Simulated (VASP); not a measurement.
# Fe3Co (P4/mmm) in VASP: further runs

The runs below take Fe3Co through single point, with LDA.

Program: VASP 6.6.1. These are calculated values, not measurements. Logs are shortened: lines on timing, memory, paths and dates and some standing lists are left out, and cuts for length are marked.

## Step 1: The cell of the first run

Symmetry: P4/mmm, No. 123, tetragonal system. The conventional cell has a = 4.043 Å, b = 4.043 Å, c = 2.664 Å, α = 90.00°, β = 90.00°, γ = 90.00°. Fe (site symmetry 4/mmm) has 10 Fe at 2.42 to 2.66 Å and 4 Co at 2.86 Å within 3.2 Å. Within 3.2 Å of Fe (site symmetry mmm) lie 10 Fe at 2.42 to 2.86 Å and 4 Co at 2.42 Å. Co (site symmetry 4/mmm) has 12 Fe at 2.42 to 2.86 Å and 2 Co at 2.66 Å within 3.2 Å.

## Step 2: Single point, LDA, collinear spin, ferromagnetic start

Contents of INCAR:

```
PREC     = Accurate       # precision mode
ENCUT    = 520            # plane-wave cutoff, eV
EDIFF    = 1E-6           # SCF threshold, eV
ISMEAR   = 0              # smearing method
SIGMA    = 0.15           # smearing width, eV
LREAL    = F              # projectors in reciprocal space
LASPH    = T              # aspherical terms in the spheres
NELM     = 150            # most SCF steps
ALGO     = Normal         # electronic algorithm
ISIF     = 2              # what is computed and relaxed
LWAVE    = F              # write WAVECAR
LCHARG   = F              # write CHGCAR
ISPIN    = 2              # spin polarisation
MAGMOM   = 2.34 2.66 2.66 1.9 # initial moments
LORBIT   = 11             # projections on sites
LMAXMIX  = 4              # l up to which the mixer works
NBANDS   = 28             # bands
```

Contents of KPOINTS:

```
regular mesh
0
Gamma
  10 10 14
```

Contents of POSCAR:

```
Fe3Co
1.0
    4.0433000000      0.0000000000      0.0000000000
    0.0000000000      4.0433000000      0.0000000000
    0.0000000000      0.0000000000      2.6642000000
Fe Co
3 1
Direct
    0.5000000000      0.5000000000      0.0000000000
    0.5000000000      0.0000000000      0.5000000000
    0.0000000000      0.5000000000      0.5000000000
    0.0000000000      0.0000000000      0.0000000000
```

Potentials or basis: VASP PAW LDA potentials, release 64 (Fe, Co).

Launch:

```console
cat potpaw_LDA.64/Fe/POTCAR potpaw_LDA.64/Co/POTCAR > POTCAR
mpirun -np 1 vasp_std > vasp.out
```

OUTCAR:

```text
PREC = Accurate
   ENCUT = 520
   EDIFF = 1E-6
   ISMEAR = 0
   LREAL = F
   LASPH = T
   NELM = 150
   ISIF = 2
   ISPIN = 2
   LORBIT = 11

 ion  position               nearest neighbor table
   1  0.500  0.500  0.000-   2 2.42   3 2.42   2 2.42   3 2.42   2 2.42   2 2.42   3 2.42   3 2.42
                             4 2.86   4 2.86   4 2.86   4 2.86
   2  0.500  0.000  0.500-   1 2.42   4 2.42   1 2.42   4 2.42   1 2.42   1 2.42   4 2.42   4 2.42
                             3 2.86   3 2.86   3 2.86   3 2.86
   3  0.000  0.500  0.500-   1 2.42   4 2.42   1 2.42   4 2.42   4 2.42   4 2.42   1 2.42   1 2.42
                             2 2.86   2 2.86   2 2.86   2 2.86
   4  0.000  0.000  0.000-   2 2.42   3 2.42   2 2.42   3 2.42   3 2.42   3 2.42   2 2.42   2 2.42
                             1 2.86   1 2.86   1 2.86   1 2.86

  LATTYP: Found a simple tetragonal cell.
 ALAT       =     4.0433000000
 C/A-ratio  =     0.6589172211

  Lattice vectors:

 A1 = (   4.0433000000,   0.0000000000,   0.0000000000)
 A2 = (   0.0000000000,   4.0433000000,   0.0000000000)
 A3 = (   0.0000000000,   0.0000000000,   2.6642000000)

Analysis of symmetry for initial positions (statically):
=====================================================================
 Subroutine PRICEL returns:
 Original cell was already a primitive cell.

 Routine SETGRP: Setting up the symmetry group for a
 simple tetragonal supercell.

 Subroutine GETGRP returns: Found 16 space group operations
 (whereof 16 operations were pure point group operations)
 out of a pool of 16 trial point group operations.

The static configuration has the point symmetry D_4h.

Analysis of symmetry for dynamics (positions and initial velocities):
=====================================================================
 Subroutine PRICEL returns:
 Original cell was already a primitive cell.

 Routine SETGRP: Setting up the symmetry group for a
 simple tetragonal supercell.

 Subroutine GETGRP returns: Found 16 space group operations
 (whereof 16 operations were pure point group operations)
 out of a pool of 16 trial point group operations.

The dynamic configuration has the point symmetry D_4h.

Analysis of structural, dynamic, and magnetic symmetry:
=====================================================================
 Subroutine PRICEL returns:
 Original cell was already a primitive cell.

 Routine SETGRP: Setting up the symmetry group for a
 simple tetragonal supercell.

 Subroutine GETGRP returns: Found 16 space group operations
 (whereof 16 operations were pure point group operations)
 out of a pool of 16 trial point group operations.

The overall configuration has the point symmetry D_4h.

 Subroutine INISYM returns: Found 16 space group operations
 (whereof 16 operations are pure point group operations),
 and found     1 'primitive' translations

----------------------------------------------------------------------------------------

                                     Primitive cell

  volume of cell :      43.5551

  direct lattice vectors                    reciprocal lattice vectors
     4.043300000  0.000000000  0.000000000     0.247322731  0.000000000  0.000000000
     0.000000000  4.043300000  0.000000000     0.000000000  0.247322731  0.000000000
     0.000000000  0.000000000  2.664200000     0.000000000  0.000000000  0.375347196

  length of vectors
     4.043300000  4.043300000  2.664200000     0.247322731  0.247322731  0.375347196

  position of ions in fractional coordinates (direct lattice)
     0.500000000  0.500000000  0.000000000
     0.500000000  0.000000000  0.500000000
     0.000000000  0.500000000  0.500000000
     0.000000000  0.000000000  0.000000000

  ion indices of the primitive-cell ions
   primitive index   ion index
                 1           1
                 2           2
                 3           3
                 4           4

----------------------------------------------------------------------------------------

 KPOINTS: regular mesh

Automatic generation of k-mesh.
 Grid dimensions read from file:
 generate k-points for:   10   10   14

 Generating k-lattice:

  Cartesian coordinates                     Fractional coordinates (reciprocal lattice)
     0.024732273  0.000000000  0.000000000     0.100000000  0.000000000  0.000000000
     0.000000000  0.024732273  0.000000000     0.000000000  0.100000000  0.000000000
     0.000000000  0.000000000  0.026810514     0.000000000  0.000000000  0.071428571

  Length of vectors
     0.024732273  0.024732273  0.026810514

  Shift w.r.t. Gamma in fractional coordinates (k-lattice)
     0.000000000  0.000000000  0.000000000

 Subroutine IBZKPT returns following result:
 ===========================================

 Found    168 irreducible k-points:

 Following reciprocal coordinates:
            Coordinates               Weight
  0.000000  0.000000  0.000000      1.000000
  0.100000  0.000000  0.000000      4.000000
  0.200000  0.000000  0.000000      4.000000
  0.300000  0.000000  0.000000      4.000000
  0.400000  0.000000  0.000000      4.000000
  0.500000  0.000000  0.000000      2.000000
[... 16 lines left out ...]
  0.100000  0.000000  0.071429      8.000000
  0.200000  0.000000  0.071429      8.000000
 [... further k-points ...]
   k-points           NKPTS =    168   k-points in BZ     NKDIM =    168   number of bands    NBANDS=     28
   number of dos      NEDOS =    301   number of ions     NIONS =      4
   total plane-waves  NPLWV =  18000
   dimension x,y,z NGX =    30 NGY =   30 NGZ =   20
   dimension x,y,z NGXF=    60 NGYF=   60 NGZF=   40
   ions per type =               3   1
   NGX,Y,Z   is equivalent  to a cutoff of  12.33, 12.33, 12.48 a.u.
   NGXF,Y,Z  is equivalent  to a cutoff of  24.67, 24.67, 24.96 a.u.
 SYSTEM =  unknown system
   PREC   = accura    normal or accurate (medium, high low for compatibility)
   ISTART =      0    job   : 0-new  1-cont  2-samecut
   ICHARG =      2    charge: 1-file 2-atom 10-const
   ISPIN  =      2    spin polarized calculation?
   LNONCOLLINEAR =      F non collinear calculations
   LSORBIT =      F    spin-orbit coupling
   LASPH  =      T    aspherical Exc in radial PAW
   ENCUT  =  520.0 eV  38.22 Ry    6.18 a.u.   7.52  7.52  4.95*2*pi/ulx,y,z
   NELM   =    150;   NELMIN=  2; NELMDL= -5     # of ELM steps
   EDIFF  = 0.1E-05   stopping-criterion for ELM
   LREAL  =      F    real-space projection
   EDIFFG = 0.1E-04   stopping-criterion for IOM
   NSW    =      0    number of steps for IOM
   IBRION =     -1    ionic relax: 0-MD 1-quasi-New 2-CG
   NFREE  =      0    steps in history (QN), initial steepest desc. (CG)
   ISIF   =      2    stress and relaxation
   ISYM   =      2    0-nonsym 1-usesym 2-fastsym
   POTIM  = 0.5000    time-step for ionic-motion
   TEBEG  =    0.0;   TEEND  =   0.0 temperature during run
   PSTRESS=    0.0 pullay stress
   NELECT =      33.0000    total number of electrons
   NUPDOWN=      -1.0000    fix difference up-down
   EMIN   =  10.00;   EMAX   =-10.00  energy-range for DOS
   EFERMI =   0.00;   METHOD = LEGACY
   ISMEAR =     0;   SIGMA  =   0.15  broadening in eV -4-tet -1-fermi 0-gaus
   EFERMI_NEDOS =   21; number of points for ismear=-14 and -15
   IALGO  =     38    algorithm
   IMIX   =      4    mixing-type and parameters
     AMIX     =   0.40;   BMIX     =  1.00
     AMIX_MAG =   1.60;   BMIX_MAG =  1.00
  volume/ion in A,a.u.               =      10.89        73.48
  Fermi-wavevector in a.u.,A,eV,Ry     =   1.492450  2.820322 30.305726  2.227408
  Thomas-Fermi vector in A             =   2.604977
   LORBIT       =     11    0 simple, 1 ext, 2 COOP (PROOUT), +10 PAW based schemes
   GGA     = CA    functional components
   LHFCALC =     F    Hartree Fock is set to
   AEXX    =    0.0000 exact exchange contribution
   IVDW    =     0    specifies the selected vdW correction
   LEPSILON=     F    determine dielectric tensor
   LRPA    =     F    only Hartree local field effects (RPA)
 spin polarized calculation
 Gauss-broadening in eV      SIGMA  =   0.15
  energy-cutoff  :      520.00
  volume of cell :       43.56
 maximum number of plane-waves:      1202
   NGX = 15   NGY = 15   NGZ =  9

 number of electron      33.0000018 magnetization       8.6815353

 Free energy of the ion-electron system (eV)
  ---------------------------------------------------
  ext. energy  EPLUGINS =         0.00000000
  ---------------------------------------------------
  free energy    TOTEN  =       -35.62614782 eV

  energy without entropy =      -35.58642272  energy(sigma->0) =      -35.60628527

 E-fermi :   7.2349     XC(G=0): -13.6649

 val. band max:        7.2335609763   @ k =   0.3000   0.2000   0.2857
 cond. band min:       7.2368070513   @ k =   0.5000   0.1000   0.0714
 fundamental gap:      0.0032460750
 Fermi energy:         7.2349324205

 spin component 1

 k-point     1 :       0.0000    0.0000    0.0000
  band No.  band energies     occupation
      1      -1.7613      1.00000
      2       1.8681      1.00000
      3       1.9352      1.00000
      4       1.9573      1.00000
      5       2.1235      1.00000
      6       3.8288      1.00000
[... 20 lines left out ...]
     27      16.1466      0.00000
     28      19.0129      0.00000

 k-point     2 :       0.1000    0.0000    0.0000
  band No.  band energies     occupation
      1      -1.6595      1.00000
      2       1.8776      1.00000
      3       1.9762      1.00000
      4       2.0040      1.00000
      5       2.1638      1.00000
      6       3.8496      1.00000
[... 674 lines left out ...]
 k-point    24 :       0.2000    0.0000    0.0714
  band No.  band energies     occupation
      1      -1.2428      1.00000
      2       1.9138      1.00000
      3       2.1908      1.00000
      4       2.2191      1.00000
      5       2.3423      1.00000
      6       3.8810      1.00000
[... 20 lines left out ...]
     27      16.0713      0.00000
     28      18.7684      0.00000

 [... further k-points ...]

 spin component 2

 k-point     1 :       0.0000    0.0000    0.0000
  band No.  band energies     occupation
      1      -1.3749      1.00000
      2       3.0967      1.00000
      3       3.1305      1.00000
      4       3.5119      1.00000
      5       3.6832      1.00000
      6       5.4786      1.00000
[... 20 lines left out ...]
     27      16.6287      0.00000
     28      19.4912      0.00000

 k-point     2 :       0.1000    0.0000    0.0000
  band No.  band energies     occupation
      1      -1.2726      1.00000
      2       3.0566      1.00000
      3       3.1885      1.00000
      4       3.5560      1.00000
      5       3.7252      1.00000
      6       5.5007      1.00000
[... 674 lines left out ...]
 k-point    24 :       0.2000    0.0000    0.0714
  band No.  band energies     occupation
      1      -0.8527      1.00000
      2       2.9517      1.00000
      3       3.4769      1.00000
      4       3.7410      1.00000
      5       3.9037      1.00000
      6       5.5259      1.00000
[... 20 lines left out ...]
     27      17.2101      0.00000
     28      19.4022      0.00000

 [... further k-points ...]

------------------------ aborting loop because EDIFF is reached ----------------------------------------

  FORCE on cell =-STRESS in cart. coord.  units (eV):
  Direction    XX          YY          ZZ          XY          YZ          ZX
  --------------------------------------------------------------------------------------
  -------------------------------------------------------------------------------------
  Total       -2.9956470     -2.9956470     -0.2459345      0.0000000      0.0000000      0.0000000
  in kB     -110.1951438   -110.1951438     -9.0467231      0.0000000      0.0000000      0.0000000
  external PRESSURE =     -76.4790035 kB  Pullay stress =       0.0000000 kB

 VOLUME and BASIS-vectors are now :
 -----------------------------------------------------------------------------
  energy-cutoff  :      520.00
  volume of cell :       43.56
      direct lattice vectors                 reciprocal lattice vectors
     4.043300000  0.000000000  0.000000000     0.247322731  0.000000000  0.000000000
     0.000000000  4.043300000  0.000000000     0.000000000  0.247322731  0.000000000
     0.000000000  0.000000000  2.664200000     0.000000000  0.000000000  0.375347196

 POSITION                                       TOTAL-FORCE (eV/Angst)
 -----------------------------------------------------------------------------------
      2.02165      2.02165      0.00000         0.000000      0.000000      0.000000
      2.02165      0.00000      1.33210         0.000000      0.000000      0.000000
      0.00000      2.02165      1.33210         0.000000      0.000000      0.000000
      0.00000      0.00000      0.00000         0.000000      0.000000      0.000000
 -----------------------------------------------------------------------------------
    total drift:                                0.000000      0.000000     -0.000000

  FREE ENERGIE OF THE ION-ELECTRON SYSTEM (eV)
  ---------------------------------------------------
  free  energy   TOTEN  =       -35.6261478189 eV

  energy  without entropy=      -35.5864227170  energy(sigma->0) =      -35.60628527

 total charge

# of ion       s       p       d       tot
------------------------------------------
    1        0.506   0.559   6.316   7.381
    2        0.502   0.567   6.260   7.329
    3        0.502   0.567   6.260   7.329
    4        0.506   0.555   7.286   8.347
--------------------------------------------------
tot          2.016   2.248  26.123  30.386

 magnetization (x)

# of ion       s       p       d       tot
------------------------------------------
    1       -0.006  -0.026   2.161   2.130
    2       -0.006  -0.030   2.436   2.399
    3       -0.006  -0.030   2.436   2.399
    4       -0.014  -0.039   1.703   1.650
--------------------------------------------------
tot         -0.033  -0.125   8.736   8.578
```

Run time: 10 min. Hardware: 1 thread of Intel Xeon 8481C, shared host; peak memory 0.38 GiB.

What came out:

```yaml
Free_energy: -35.6261 eV
Pressure: -7.6 GPa
Net_moment: 8.68 μB per cell
Site_moments: Fe +2.13, +2.40 (each value once); Co +1.65 μB
Valence_electrons_inside_the_program's_atomic_spheres: Fe 7.38, 7.33 (each value once); Co 8.35
```

Levels at points of the mesh, in eV from the Fermi level:
Spin up:
| k point | band 18 | band 19 | band 20 | band 21 | band 22 | band 23 | band 24 | band 25 |
| --- | --- | --- | --- | --- | --- | --- | --- | --- |
| (0.00, 0.00, 0.00) | -0.26 | -0.21 | -0.21 | -0.02 | 0.26 | 0.26 | 6.77 | 6.88 |
| (0.50, 0.00, 0.00) | -1.32 | -1.09 | -0.96 | -0.23 | 0.22 | 4.42 | 4.45 | 7.07 |
| (0.50, 0.50, 0.00) | -1.30 | -1.21 | -1.21 | -0.37 | -0.14 | -0.12 | -0.12 | 16.00 |
| (0.00, 0.00, 0.50) | -1.07 | -0.97 | -0.79 | 0.63 | 0.72 | 8.27 | 8.30 | 8.74 |
| (0.50, 0.00, 0.50) | -0.59 | -0.42 | -0.25 | 2.09 | 2.28 | 2.40 | 2.49 | 10.87 |
| (0.50, 0.50, 0.50) | 0.21 | 0.21 | 0.31 | 0.41 | 0.41 | 0.41 | 0.54 | 7.31 |
Spin down:
```csv
k point,band 8,band 9,band 10,band 11,band 12,band 13,band 14,band 15,band 16,band 17
"(0.00, 0.00, 0.00)",-1.18,-0.63,-0.63,0.16,0.16,0.29,0.64,0.66,0.92,1.39
"(0.50, 0.00, 0.00)",-1.42,-1.15,-1.00,-0.58,0.02,0.06,0.14,0.38,0.61,0.62
"(0.50, 0.50, 0.00)",-1.34,-1.11,-0.54,-0.54,-0.34,-0.34,-0.31,0.10,0.12,0.61
"(0.00, 0.00, 0.50)",-1.96,-1.46,-1.08,-0.74,-0.74,-0.42,-0.42,0.22,0.66,0.99
"(0.50, 0.00, 0.50)",-2.02,-1.88,-1.50,-1.45,-1.40,0.34,0.71,1.00,1.01,1.04
"(0.50, 0.50, 0.50)",-2.16,0.41,0.63,0.80,0.81,0.81,0.97,1.09,1.09,1.28
```

Caveat: the stress differs along the axes, from -11 to -1 GPa.

## Step 3: Single point, LDA, collinear spin, ferromagnetic start

This run uses another cell than the first one, of 10.71 Å³/atom.

Contents of INCAR:

```
PREC = Accurate ; ENCUT = 520
EDIFF = 1E-6 ; ISMEAR = 0
SIGMA = 0.15 ; LREAL = F
LASPH = T ; NELM = 150
ALGO = Normal ; ISIF = 2
LWAVE = F ; LCHARG = F
ISPIN = 2 ; MAGMOM = 2.34 2.66 2.66 1.9
LORBIT = 11 ; LMAXMIX = 4
NBANDS = 28
```

Contents of KPOINTS:

```
Automatic mesh
0
Gamma
  10 10 14
```

Contents of POSCAR:

```
Fe3Co
1.0
    3.8476000000      0.0000000000      0.0000000000
    0.0000000000      3.8476000000      0.0000000000
    0.0000000000      0.0000000000      2.8938000000
Fe Co
3 1
Direct
    0.5000000000      0.5000000000      0.0000000000
    0.5000000000      0.0000000000      0.5000000000
    0.0000000000      0.5000000000      0.5000000000
    0.0000000000      0.0000000000      0.0000000000
```

Potentials or basis: VASP PAW LDA potentials, release 64 (Fe, Co).

Launch:

```console
cat potpaw_LDA.64/Fe/POTCAR potpaw_LDA.64/Co/POTCAR > POTCAR
mpirun -np 1 vasp_std > vasp.out
```

Wall time 11 min (1 thread of Intel Xeon 8481C, shared host); peak memory 0.38 GiB.

It converged, with:

```
Free energy                                           : -35.6633 eV
Pressure                                              : -4.3 GPa
Net moment                                            : 8.57 μB per cell
Site moments                                          : Fe +2.08, +2.37 (each value once); Co +1.64 μB
Valence electrons inside the program's atomic spheres : Fe 7.42, 7.37 (each value once); Co 8.38
```

Stress tensor (GPa, compression positive):
```
-1.59  0.00  0.00
 0.00 -1.59  0.00
 0.00  0.00 -9.80
```

Levels at points of the mesh, in eV from the Fermi level:
Spin up:
```tsv
k point	band 19	band 20	band 21	band 22	band 23	band 24
(0.00, 0.00, 0.00)	-0.13	0.40	0.40	0.54	0.54	7.87
(0.50, 0.00, 0.00)	-1.03	-1.01	-0.14	0.36	5.60	5.64
(0.50, 0.50, 0.00)	-1.36	-1.36	0.20	0.36	0.43	0.43
(0.00, 0.00, 0.50)	-0.87	-0.80	-0.29	-0.28	8.54	8.54
(0.50, 0.00, 0.50)	-1.03	-0.82	1.88	1.96	2.23	2.29
(0.50, 0.50, 0.50)	0.02	0.02	0.12	0.18	0.18	0.42
```
Spin down:
```tsv
k point	band 9	band 10	band 11	band 12	band 13	band 14	band 15	band 16
(0.00, 0.00, 0.00)	-1.03	-0.62	0.52	0.82	0.94	0.94	1.29	1.41
(0.50, 0.00, 0.00)	-1.32	-1.13	-0.86	-0.60	0.20	0.33	0.58	0.69
(0.50, 0.50, 0.00)	-1.07	-1.07	-0.97	-0.56	-0.56	-0.16	-0.16	-0.11
(0.00, 0.00, 0.50)	-1.78	-1.45	-0.46	-0.46	-0.10	-0.10	0.41	0.56
(0.50, 0.00, 0.50)	-2.00	-1.65	-1.61	-1.53	0.33	0.46	0.68	1.06
(0.50, 0.50, 0.50)	0.12	0.24	0.39	0.39	0.44	0.55	0.76	0.76
```

Caveat: the stress differs along the axes, from -10 to -2 GPa.
